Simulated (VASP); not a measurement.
# Ru (P6_3/mmc) in VASP: single point with RPBE

Aim: the single point of Ru with RPBE.

Program: VASP 6.6.1. These are calculated values, not measurements. Logs are shortened: lines on timing, memory, paths and dates and some standing lists are left out, and cuts for length are marked.

### Step 1. The cell of the first run

The structure is hexagonal, space group P6_3/mmc (No. 194). The conventional cell has a = 2.737 Å, b = 2.737 Å, c = 4.306 Å, α = 90.00°, β = 90.00°, γ = 120.00°. Ru (site symmetry -6m2) has 12 Ru at 2.67 to 2.74 Å within 3.5 Å.

### Step 2. Single point, RPBE, collinear spin, ferromagnetic start

Contents of INCAR:

```
SYSTEM = Ru
  ALGO = Normal
  EDIFF = 1E-7
  ENCUT = 520
  GGA = RP
  ISIF = 2
  ISMEAR = -1
  ISPIN = 2
  LASPH = .True.
  LCHARG = .True.
  LELF = .True.
  LMAXMIX = 4
  LORBIT = 11
  LREAL = .False.
  LVHAR = .True.
  LWAVE = .False.
  MAGMOM = 1 1
  NBANDS = 25
  NELM = 150
  PREC = Accurate
  SIGMA = 0.05
```

Contents of KPOINTS:

```
k-points
0
Gamma
  13 13 8
  0 0 0
```

Contents of POSCAR:

```
Ru
1.0
    2.7370095373      0.0000000000      0.0000000000
   -1.3685047686      2.3703197897      0.0000000000
    0.0000000000      0.0000000000      4.3056799152
Ru
2
Direct
    0.3333333333      0.6666666667      0.2500000000
    0.6666666667      0.3333333333      0.7500000000
```

Potentials or basis: VASP PAW PBE potentials, release 64 (Ru_pv).

The run is started by

```sh
$ cat potpaw_PBE.64/Ru_pv/POTCAR > POTCAR
$ mpirun -np 1 vasp_std > vasp.out
```

OUTCAR:

```text
SYSTEM = Ru
   EDIFF = 1E-7
   ENCUT = 520
   GGA = RP
   ISIF = 2
   ISMEAR = -1
   ISPIN = 2
   LASPH = .True.
   LORBIT = 11
   LREAL = .False.
   NELM = 150
   PREC = Accurate

 ion  position               nearest neighbor table
   1  0.333  0.667  0.250-   2 2.67   2 2.67   2 2.67   2 2.67   2 2.67   2 2.67
   2  0.667  0.333  0.750-   1 2.67   1 2.67   1 2.67   1 2.67   1 2.67   1 2.67

  LATTYP: Found a hexagonal cell.
 ALAT       =     2.7370095373
 C/A-ratio  =     1.5731329601

  Lattice vectors:

 A1 = (   2.7370095373,   0.0000000000,   0.0000000000)
 A2 = (  -1.3685047686,   2.3703197897,   0.0000000000)
 A3 = (   0.0000000000,   0.0000000000,   4.3056799152)

Analysis of symmetry for initial positions (statically):
=====================================================================
 Subroutine PRICEL returns:
 Original cell was already a primitive cell.

 Routine SETGRP: Setting up the symmetry group for a
 hexagonal supercell.

 Subroutine GETGRP returns: Found 24 space group operations
 (whereof 12 operations were pure point group operations)
 out of a pool of 24 trial point group operations.

The static configuration has the point symmetry D_3d.
 The point group associated with its full space group is D_6h.

Analysis of symmetry for dynamics (positions and initial velocities):
=====================================================================
 Subroutine PRICEL returns:
 Original cell was already a primitive cell.

 Routine SETGRP: Setting up the symmetry group for a
 hexagonal supercell.

 Subroutine GETGRP returns: Found 24 space group operations
 (whereof 12 operations were pure point group operations)
 out of a pool of 24 trial point group operations.

The dynamic configuration has the point symmetry D_3d.
 The point group associated with its full space group is D_6h.

Analysis of structural, dynamic, and magnetic symmetry:
=====================================================================
 Subroutine PRICEL returns:
 Original cell was already a primitive cell.

 Routine SETGRP: Setting up the symmetry group for a
 hexagonal supercell.

 Subroutine GETGRP returns: Found 24 space group operations
 (whereof 12 operations were pure point group operations)
 out of a pool of 24 trial point group operations.

The overall configuration has the point symmetry D_3d.
 The point group associated with its full space group is D_6h.

 Subroutine INISYM returns: Found 24 space group operations
[... 118 lines left out ...]
  volume/ion in A,a.u.               =      13.97        94.25
  Fermi-wavevector in a.u.,A,eV,Ry     =   1.638397  3.096122 36.522733  2.684345
  Thomas-Fermi vector in A             =   2.729377
   LORBIT       =     11    0 simple, 1 ext, 2 COOP (PROOUT), +10 PAW based schemes
   GGA     = RP    functional components
   LHFCALC =     F    Hartree Fock is set to
   AEXX    =    0.0000 exact exchange contribution
   IVDW    =     0    specifies the selected vdW correction
   LEPSILON=     F    determine dielectric tensor
   LRPA    =     F    only Hartree local field effects (RPA)
 spin polarized calculation
  energy-cutoff  :      520.00
  volume of cell :       27.93
 maximum number of plane-waves:       768
   NGX = 11   NGY = 11   NGZ = 17

 number of electron      28.0000012 magnetization      -0.0003044

 number of electron      28.0000012 magnetization       0.0000150

 Free energy of the ion-electron system (eV)
  ---------------------------------------------------
  ext. energy  EPLUGINS =         0.00000000
  ---------------------------------------------------
  free energy    TOTEN  =       -17.18061843 eV

  energy without entropy =      -17.16692062  energy(sigma->0) =      -17.17376953

 E-fermi :  12.4490     XC(G=0): -13.8691

 val. band max:       12.4465502120   @ k =   0.2308   0.0769   0.2500
 cond. band min:      12.4822408937   @ k =   0.3077   0.1538   0.2500
 fundamental gap:      0.0356906818
 Fermi energy:        12.4489986746

 spin component 1

 k-point     1 :       0.0000    0.0000    0.0000
  band No.  band energies     occupation
      1     -31.1512      1.00000
      2     -30.3030      1.00000
      3     -30.3030      1.00000
      4     -30.1425      1.00000
      5     -30.1425      1.00000
      6     -30.0982      1.00000
[... 661 lines left out ...]
     24      30.5505      0.00000
     25      31.8917      0.00000

 [... further k-points ...]

 spin component 2

 k-point     1 :       0.0000    0.0000    0.0000
  band No.  band energies     occupation
      1     -31.1512      1.00000
      2     -30.3030      1.00000
      3     -30.3030      1.00000
      4     -30.1425      1.00000
      5     -30.1425      1.00000
      6     -30.0982      1.00000
[... 661 lines left out ...]
     24      30.5505      0.00000
     25      31.8760      0.00000

 [... further k-points ...]

------------------------ aborting loop because EDIFF is reached ----------------------------------------

  FORCE on cell =-STRESS in cart. coord.  units (eV):
  Direction    XX          YY          ZZ          XY          YZ          ZX
  --------------------------------------------------------------------------------------
  -------------------------------------------------------------------------------------
  Total       -0.0087889     -0.0087889     -0.0099691     -0.0000000      0.0000000     -0.0000000
  in kB       -0.5041027     -0.5041027     -0.5717952     -0.0000000      0.0000000     -0.0000000
  external PRESSURE =      -0.5266669 kB  Pullay stress =       0.0000000 kB

 VOLUME and BASIS-vectors are now :
 -----------------------------------------------------------------------------
  energy-cutoff  :      520.00
  volume of cell :       27.93
      direct lattice vectors                 reciprocal lattice vectors
     2.737009537  0.000000000  0.000000000     0.365362264  0.210942001  0.000000000
    -1.368504769  2.370319790  0.000000000     0.000000000  0.421884002  0.000000000
     0.000000000  0.000000000  4.305679915     0.000000000  0.000000000  0.232251356

 POSITION                                       TOTAL-FORCE (eV/Angst)
 -----------------------------------------------------------------------------------
     -0.00000      1.58021      1.07642         0.000000      0.000000      0.000000
      1.36850      0.79011      3.22926        -0.000000     -0.000000      0.000000
 -----------------------------------------------------------------------------------
    total drift:                               -0.000000      0.000000     -0.000000

  FREE ENERGIE OF THE ION-ELECTRON SYSTEM (eV)
  ---------------------------------------------------
  free  energy   TOTEN  =       -17.1806184282 eV

  energy  without entropy=      -17.1669206222  energy(sigma->0) =      -17.17376953

 total charge

# of ion       s       p       d       tot
------------------------------------------
    1        0.396   6.294   5.924  12.614
    2        0.396   6.294   5.924  12.614
--------------------------------------------------
tot          0.791  12.589  11.847  25.228

 magnetization (x)

# of ion       s       p       d       tot
------------------------------------------
    1        0.000   0.000   0.000   0.000
    2        0.000   0.000   0.000   0.000
--------------------------------------------------
tot          0.000   0.000   0.000   0.000
```

Wall time 2.3 min (1 thread of Intel Xeon Platinum 8375C at 2.90GHz (Ice Lake), shared host); peak memory 0.21 GiB.

What came out:

- Free energy: -17.1806 eV
- Pressure: -0.1 GPa
- Band gap on the k mesh: zero (filled and empty bands overlap)
- Net moment: 0.00 μB per cell
- Valence electrons inside the program's atomic spheres: Ru 12.61

Caveat: an empty level that is flat over the whole mesh can mark a ghost state of the potentials, or a narrow d or f band; the PAW data sets were made with another functional, which shifts forces and pressure a little.

The gap in the log of VASP goes by the Fermi energy; the results here count the filled bands.